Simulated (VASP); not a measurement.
Wanted: the native input for a VASP 6.6.1 run.

```
Task                   : single point
Functional             : PBE
Potentials or basis    : VASP PAW PBE potentials, release 64 (In_d, P)
Cutoff                 : 500 eV
k mesh                 : 3 × 3 × 3
Occupations            : methfessel-paxton, width 0.1 eV
Spin                   : no spin polarisation
Dipole correction      : no
Further INCAR settings : ALGO = Normal; EDIFF = 1e-06; NBANDS = 16
```

The structure of InP lies in POSCAR:

```
InP
1.0
    0.0000000000      2.9305000000      2.9305000000
    2.9305000000      0.0000000000      2.9305000000
    2.9305000000      2.9305000000      0.0000000000
In P
1 1
Direct
    0.0032887639      0.0016842897     -0.0061756218
    0.2378084055      0.2437562446      0.2728931411
```

One way to write it, as run:

INCAR

```
SYSTEM = InP
PREC = Accurate
ENCUT = 500
EDIFF = 1E-6
ISMEAR = 1
SIGMA = 0.1
LREAL = .FALSE.
LASPH = .TRUE.
NELM = 120
ALGO = Normal
ISIF = 2
LWAVE = .FALSE.
LCHARG = .FALSE.
GGA = PE
NBANDS = 16
GGA_COMPAT = .FALSE.
```

KPOINTS

```
Automatic mesh
0
G
  3 3 3
  0 0 0
```

Potentials or basis: VASP PAW PBE potentials, release 64 (In_d, P).

Launch:

```bash
$ cat potpaw_PBE.64/In_d/POTCAR potpaw_PBE.64/P/POTCAR > POTCAR
$ mpirun -np 1 vasp_std > vasp.out
```

It gave:

| Item | Value |
| --- | --- |
| Pressure | 4.4 GPa |
| Largest force | 0.991 eV/Å |
| Band gap on the k mesh | 0.55 eV, direct |

Caveat: the k points lie up to 0.62 Å⁻¹ apart; spin-orbit coupling is left out, which moves the levels of the heavy elements.

It took 9.5 s on 1 thread of Intel(R) Xeon(R) 6975P-C (Granite Rapids), on a shared host, peak memory 0.16 GiB.
